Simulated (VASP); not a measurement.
# CeO2 (Fm-3m) in VASP: phonons with PBE+U

Aim: the phonons of CeO2 with PBE+U.

All numbers are computed with VASP 6.6.1; they aren't measurements. Logs are shortened: lines on timing, memory, paths and dates and some standing lists are left out, and cuts for length are marked.

## (1) The cell of the first run

Symmetry: Fm-3m, No. 225, cubic system. The conventional cell has a = 5.472 Å, b = 5.472 Å, c = 5.472 Å, α = 90.00°, β = 90.00°, γ = 90.00°. Ce (site symmetry m-3m) has 8 O at 2.37 Å within 3.1 Å. O (site symmetry -43m) has 4 Ce at 2.37 Å and 6 O at 2.74 Å within 3.1 Å.

## (2) Phonons, PBE+U (zone-centre phonons by finite displacements, with the field response)

INCAR reads:

```
PREC     = Accurate       # precision mode
ENCUT    = 520            # plane-wave cutoff, eV
EDIFF    = 1E-8           # SCF threshold, eV
ISMEAR   = 0              # smearing method
SIGMA    = 0.01           # smearing width, eV
LREAL    = False          # projectors in reciprocal space
LASPH    = True           # aspherical terms in the spheres
NELM     = 150            # most SCF steps
ALGO     = Normal         # electronic algorithm
ISIF     = 2              # what is computed and relaxed
LWAVE    = False          # write WAVECAR
LCHARG   = False          # write CHGCAR
LMAXMIX  = 6              # l up to which the mixer works
LDAU     = True           # DFT+U
LDAUTYPE = 2            
LDAUL    = 3 -1           # shell
LDAUU    = 5 0            # U, eV
LDAUJ    = 0 0          
LDAUPRINT= 1            
GGA      = PE             # functional
NBANDS   = 19             # bands
IBRION   = 6              # ionic algorithm
NFREE    = 2            
POTIM    = 0.015          # step
NSW      = 1              # ionic steps
```

KPOINTS reads:

```
regular mesh
0
Gamma
  12 12 12
```

POSCAR reads:

```
CeO2
1.0
    0.0000000000      2.7359130209      2.7359130209
    2.7359130209      0.0000000000      2.7359130209
    2.7359130209      2.7359130209      0.0000000000
Ce O
1 2
Direct
    0.0000000000      0.0000000000      0.0000000000
    0.2500000000      0.2500000000      0.2500000000
    0.7500000000      0.7500000000      0.7500000000
```

Potentials or basis: VASP PAW PBE potentials, release 64 (Ce, O).

Command:

```bash
$ cat potpaw_PBE.64/Ce/POTCAR potpaw_PBE.64/O/POTCAR > POTCAR
$ mpirun -np 1 vasp_std > vasp.out
```

OUTCAR:

```text
PREC = Accurate
   ENCUT = 520
   EDIFF = 1E-8
   ISMEAR = 0
   LREAL = False
   LASPH = True
   NELM = 150
   ISIF = 2
   GGA = PE
   IBRION = 6
   NFREE = 2
   POTIM = 0.015
   NSW = 1

 ion  position               nearest neighbor table
   1  0.000  0.000  0.000-   3 2.37   3 2.37   3 2.37   2 2.37   3 2.37   2 2.37   2 2.37   2 2.37

   2  0.250  0.250  0.250-   1 2.37   1 2.37   1 2.37   1 2.37
   3  0.750  0.750  0.750-   1 2.37   1 2.37   1 2.37   1 2.37

  LATTYP: Found a face centered cubic cell.
 ALAT       =     5.4718260418

  Lattice vectors:

 A1 = (   0.0000000000,   2.7359130209,   2.7359130209)
 A2 = (   2.7359130209,   0.0000000000,   2.7359130209)
 A3 = (   2.7359130209,   2.7359130209,   0.0000000000)

Analysis of symmetry for initial positions (statically):
=====================================================================
 Subroutine PRICEL returns:
 Original cell was already a primitive cell.

 Routine SETGRP: Setting up the symmetry group for a
 face centered cubic supercell.

 Subroutine GETGRP returns: Found 48 space group operations
 (whereof 48 operations were pure point group operations)
 out of a pool of 48 trial point group operations.

The static configuration has the point symmetry O_h .

Analysis of symmetry for dynamics (positions and initial velocities):
=====================================================================
 Subroutine PRICEL returns:
 Original cell was already a primitive cell.

 Routine SETGRP: Setting up the symmetry group for a
 face centered cubic supercell.

 Subroutine GETGRP returns: Found 48 space group operations
 (whereof 48 operations were pure point group operations)
 out of a pool of 48 trial point group operations.

The dynamic configuration has the point symmetry O_h .

 Subroutine INISYM returns: Found 48 space group operations
 (whereof 48 operations are pure point group operations),
 and found     1 'primitive' translations
[... 335 lines left out ...]
  o =  0.1389  v =  0.0000 -0.9998  0.0000 -0.0000 -0.0112 -0.0000  0.0145  0.0000  0.0000  0.0000  0.0000  0.0000  0.0000  0.0000      0.0000  0.0000  0.0000  0.0000  0.0000  0.0000  0.0000  0.0000  0.0000  0.0000  0.0000  0.0000  0.0000  0.0000
  o =  0.1389  v =  0.0000  0.0000  0.0000  0.0000  0.0000  0.0000  0.0000  0.0000 -0.9998  0.0000 -0.0000 -0.0112 -0.0000  0.0145      0.0000  0.0000  0.0000  0.0000  0.0000  0.0000  0.0000  0.0000  0.0000  0.0000  0.0000  0.0000  0.0000  0.0000

--------------------------------------- Ionic step        5  -------------------------------------------

 number of electron      23.9999994 magnetization

 Free energy of the ion-electron system (eV)
  ---------------------------------------------------
  ext. energy  EPLUGINS =         0.00000000
  ---------------------------------------------------
  free energy    TOTEN  =       -24.31695747 eV

  energy without entropy =      -24.31695747  energy(sigma->0) =      -24.31695747

 E-fermi :   5.3924     XC(G=0): -11.1727

 val. band max:        5.3248781709   @ k =   0.0000  -0.2500   0.2500
 cond. band min:       7.6216000482   @ k =   0.5000   0.0000   0.0000
 fundamental gap:      2.2967218774
 Fermi energy:         5.3923970677

 k-point     1 :       0.0000    0.0000    0.0000
  band No.  band energies     occupation
      1     -28.2408      2.00000
      2     -11.0429      2.00000
      3     -10.2809      2.00000
      4     -10.2783      2.00000
      5     -10.2740      2.00000
      6      -9.9729      2.00000
[... 505 lines left out ...]
      6      -7.7546      2.00000
[... 11 lines left out ...]
     18       8.2949      0.00000
     19       8.3286      0.00000

 [... further k-points ...]

------------------------ aborting loop because EDIFF is reached ----------------------------------------

  FORCE on cell =-STRESS in cart. coord.  units (eV):
  Direction    XX          YY          ZZ          XY          YZ          ZX
  --------------------------------------------------------------------------------------
  -------------------------------------------------------------------------------------
  Total        0.7771287      0.7748834      0.7748834      0.0000000      0.0427981      0.0000000
  in kB       30.3995172     30.3116873     30.3116873      0.0000000      1.6741662      0.0000000
  external PRESSURE =      30.3409639 kB  Pullay stress =       0.0000000 kB
[... 18 lines left out ...]
  FREE ENERGIE OF THE ION-ELECTRON SYSTEM (eV)
  ---------------------------------------------------
  free  energy   TOTEN  =       -24.3169574733 eV

  energy  without entropy=      -24.3169574733  energy(sigma->0) =      -24.31695747

 INTERNAL STRAIN TENSORS FROM DISPLACED ATOMS
 ============================================

 INTERNAL STRAIN TENSOR FOR ION    1 for displacements in x,y,z  (eV/Angst):
          X           Y           Z          XY          YZ          ZX
  --------------------------------------------------------------------------------
  x     0.00000     0.00000     0.00000     0.00000     0.00000     0.00000
  y     0.00000     0.00000     0.00000     0.00000     0.00000     0.00000
  z     0.00000     0.00000     0.00000     0.00000     0.00000     0.00000

 INTERNAL STRAIN TENSOR FOR ION    3 for displacements in x,y,z  (eV/Angst):
          X           Y           Z          XY          YZ          ZX
  --------------------------------------------------------------------------------
  x    -0.00000    -0.00000    -0.00000     0.00000     2.85108     0.00000
  y    -0.00000    -0.00000    -0.00000     0.00000     0.00000     2.85108
  z    -0.00000    -0.00000    -0.00000     2.85108     0.00000     0.00000

 Eigenvectors and eigenvalues of the dynamical matrix
 ----------------------------------------------------

   1 f  =   13.316057 THz    83.667256 2PiTHz  444.175860 cm-1    55.070763 meV
             X         Y         Z           dx          dy          dz
      0.000000  0.000000  0.000000    -0.000000   -0.000000    0.000000
      1.367957  1.367957  1.367957    -0.139023   -0.693305   -0.000000
      4.103870  4.103870  4.103870     0.139023    0.693305    0.000000
[... 43 lines left out ...]
   9 f/i=    0.000598 THz     0.003755 2PiTHz    0.019936 cm-1     0.002472 meV
             X         Y         Z           dx          dy          dz
      0.000000  0.000000  0.000000    -0.822490    0.014579   -0.370570
      1.367957  1.367957  1.367957    -0.277988    0.004928   -0.125246
      4.103870  4.103870  4.103870    -0.277988    0.004928   -0.125246

 ELASTIC MODULI CONTR FROM IONIC RELAXATION (kBar)
 Direction    XX          YY          ZZ          XY          YZ          ZX
 --------------------------------------------------------------------------------
 XX          -0.0000     -0.0000     -0.0000      0.0000      0.0000      0.0000
 YY          -0.0000     -0.0000     -0.0000      0.0000      0.0000      0.0000
 ZZ          -0.0000     -0.0000     -0.0000      0.0000      0.0000      0.0000
 XY           0.0000      0.0000      0.0000    -54.7838      0.0000     -0.0000
 YZ           0.0000      0.0000      0.0000      0.0000    -54.7838     -0.0000
 ZX           0.0000      0.0000      0.0000     -0.0000     -0.0000    -54.7838
 --------------------------------------------------------------------------------
```

OSZICAR:

```text
N       E                     dE             d eps       ncg     rms          rms(c)
DAV:   1     0.252603653831E+03    0.25260E+03   -0.11387E+04  2800   0.164E+03
DAV:   2     0.111556420709E+02   -0.24145E+03   -0.21106E+03  3530   0.298E+02
DAV:   3    -0.296342669456E+02   -0.40790E+02   -0.36398E+02  3239   0.151E+02
[... 72 lines left out ...]
DAV:   6    -0.243169566979E+02    0.37095E-05   -0.18323E-05 15482   0.370E-02    0.161E-02
DAV:   7    -0.243169575585E+02   -0.86061E-06   -0.74165E-06 14634   0.222E-02    0.356E-03
DAV:   8    -0.243169574541E+02    0.10434E-06   -0.11181E-06 16754   0.808E-03    0.151E-03
DAV:   9    -0.243169574703E+02   -0.16197E-07   -0.16810E-07 14578   0.314E-03    0.768E-04
DAV:  10    -0.243169574733E+02   -0.29645E-08   -0.40321E-08  9777   0.170E-03
   5 F= -.24316957E+02 E0= -.24316957E+02  d E =-.103898E-24
```

stdout:

```text
POSCAR found type information on POSCAR CeO
 POSCAR found :  2 types and       3 ions
 scaLAPACK will be used
 LDA part: xc-table for (Slater+PW92), standard interpolation
 POSCAR, INCAR and KPOINTS ok, starting setup
 FFT: planning ... GRIDC
 FFT: planning ... GRID_SOFT
 FFT: planning ... GRID
 WAVECAR not read
 entering main loop
 Found     2 degrees of freedom:
 Finite differences POTIM= 0.01500 DOF=   2
 bond charge predicted
 Finite differences progress:
 bond charge predicted
 Finite differences progress:
 bond charge predicted
 Finite differences progress:
 bond charge predicted
 Finite differences progress:
```

Run time: 6.5 min. Hardware: 1 thread of Intel Xeon 6975P-C (Granite Rapids), shared host; peak memory 0.48 GiB.

Results:

```yaml
Highest_phonon_frequency_at_Γ_LO-TO_splitting_left_out: 444 cm⁻¹
```

Phonon frequencies in cm⁻¹ (negative: imaginary):
```csv
q point,frequencies
"(0.000, 0.000, 0.000)",0 0 0 285 285 285 444 444 444
```

Eigenvalues of the final occupation matrices:
```tsv
site	spin	trace	eigenvalues
site 1 f	1	0.36	0.03 0.03 0.03 0.05 0.05 0.05 0.14
site 1 f	2	0.36	0.03 0.03 0.03 0.05 0.05 0.05 0.14
```

Caveat: the cell differs from its parent crystal (zone-centre phonons by finite displacements, with the field response); the cell wasn't relaxed at this level first, which shifts response properties; spin-orbit coupling is left out, which moves the levels of the heavy elements; the run has no spin polarisation.
